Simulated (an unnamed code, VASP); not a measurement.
## One calculation of Si5Ge, two programs

```
Si Ge
1.0
     4.55347    0.00000    0.00000
    -2.27673    3.94342    0.00000
     0.00000    0.00000    5.17363
Si Ge
5 1
Direct
  0.33333 0.66667 0.74545
  0.66667 0.33333 0.74545
  0.66667 0.33333 0.25455
  0.33333 0.66667 0.25455
  0.00000 0.00000 0.50000
  0.00000 0.00000 0.00000
```

Alike in both runs: functional PBE; k mesh 4 × 4 × 3; occupations gaussian, width 0.2 eV; no spin polarisation.

The unnamed code relaxed the structure, and its values are those at the end. VASP's run is a single point on that final structure, the one shown.

|  | VASP | unnamed code |
| --- | --- | --- |
| version | VASP 6.6.1 | unnamed code |
| potentials or method | VASP PAW PBE potentials, release 64 (Si, Ge_d) | scalar-relativistic, plane waves, PAW |
| plane-wave cutoff (eV) | 500 | 420 |
| valence electrons in the cell | 34 | 34 |

|  | VASP | unnamed code | unnamed code less VASP |
| --- | --- | --- | --- |
| gap on the k mesh at the Fermi level (eV) | none | none | - |
| pressure (GPa) | 0.1 | 0.1 | +0.04 |

A gap of «none» marks a metal or a gap that the smearing closes.

The k mesh is coarse, so the values compare programs but aren't converged.

How long it took:

- unnamed code: 24 s of wall time on 1 thread of an Intel Xeon at 2.5 GHz (Skylake/Cascade Lake), started by `dft run input.yaml --threads 1 --pin off --max-ram 2560MiB --backend cpu --events-out ev --progress --plain --runs-dir out`.

Each time is that of a single run on a shared host, so it is rough. The unnamed code's time covers its whole relaxation, of 7 steps. The unnamed code was a development build.
